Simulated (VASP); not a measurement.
A run of VASP 6.6.1:

INCAR

```
SYSTEM = Be2S3
PREC = Accurate
ENCUT = 600
EDIFF = 1E-6
ISMEAR = 0
SIGMA = 0.2
LREAL = .FALSE.
LASPH = .TRUE.
NELM = 120
ALGO = Normal
ISIF = 2
LWAVE = .FALSE.
LCHARG = .TRUE.
GGA = PE
LELF = .TRUE.
LVHAR = .TRUE.
NBANDS = 33
GGA_COMPAT = .FALSE.
```

File KPOINTS:

```
regular mesh
0
G
  5 5 1
  0 0 0
```

Contents of POSCAR:

```
Be2S3
1.0
    3.0495922859     -1.7121418403     -0.0013541710
    3.0495922859      1.7121418403     -0.0013541710
   -1.9708678949      0.0000000000     18.1329701604
Be S
4 6
Direct
    0.6634971384      0.6634971384      0.1474005328
    0.3365028616      0.3365028616      0.8525994672
    0.1917075003      0.1917075003      0.5972454097
    0.8082924997      0.8082924997      0.4027545903
    0.3443933462      0.3443933462      0.1747731026
    1.1382294057      1.1382294057      0.4009695138
    0.7912748494      0.7912748494      0.0390243289
    0.6556066538      0.6556066538      0.8252268974
   -0.1382294057     -0.1382294057      0.5990304862
    0.2087251506      0.2087251506      0.9609756711
```

Potentials or basis: VASP PAW PBE potentials, release 64 (Be, S).

The run is started by

```bash
$ cat potpaw_PBE.64/Be/POTCAR potpaw_PBE.64/S/POTCAR > POTCAR
$ mpirun -np 1 vasp_std > vasp.out
```

Hardware: 1 thread of Intel Xeon 8481C (shared host).

Task: Estimate the wall time of this run.

Result: Wall time 110 s on 1 thread of Intel Xeon 8481C, with other jobs on the host, peak memory 0.34 GiB. Counts: scf iterations 16, k points 9.
